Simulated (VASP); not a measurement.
Input of a VASP 6.6.1 run:

INCAR

```
SYSTEM = W
PREC = Accurate
ENCUT = 400
EDIFF = 1E-6
ISMEAR = 1
SIGMA = 0.1
LREAL = .False.
LASPH = .True.
NELM = 120
ALGO = Normal
ISIF = 2
LWAVE = .False.
LCHARG = .False.
LDIPOL = .True.
IDIPOL = 3
DIPOL = 0.5 0.5 0.384
GGA = PS
NBANDS = 51
GGA_COMPAT = .False.
NELMDL = -8
```

Contents of KPOINTS:

```
Automatic mesh
0
Gamma
  10 8 1
  0 0 0
```

Contents of POSCAR:

```
W
1.0
    3.2320794520      0.0000000000      0.0000000000
    0.0000000000      4.5053228725      0.0000000000
    0.0000000000      0.0000000000     23.7612036648
W
6
Direct
    0.0000000000      0.0000000000      0.2945978705
    0.5000000000      0.5000000000      0.2945978705
    0.5000000000      0.9995038318      0.3832839587
    1.0000000000      0.5004961682      0.3832839587
    0.0000000000      1.0053424103      0.4748350230
    0.5000000000      0.4946575897      0.4748350230
```

Potentials or basis: VASP PAW PBE potentials, release 64 (W_sv).

Launch:

```console
$ cat potpaw_PBE.64/W_sv/POTCAR > POTCAR
$ mpirun -np 1 vasp_std > vasp.out
```

(1) What does it give for the band gap on the k mesh?

(2) What does it give for the largest force?

Answers

(1) zero (bands 42 and 43 overlap by 1.81 eV).

(2) 0.554 eV/Å.

Caveat: the PAW data sets were made with another functional, which shifts forces and pressure a little; spin-orbit coupling is left out, which moves the levels of the heavy elements.

Time and hardware: the PBEsol single point behind this (6 atoms in its input) took 13 min of wall time on one MPI rank of virtual AMD Turin. The host was shared with other jobs.
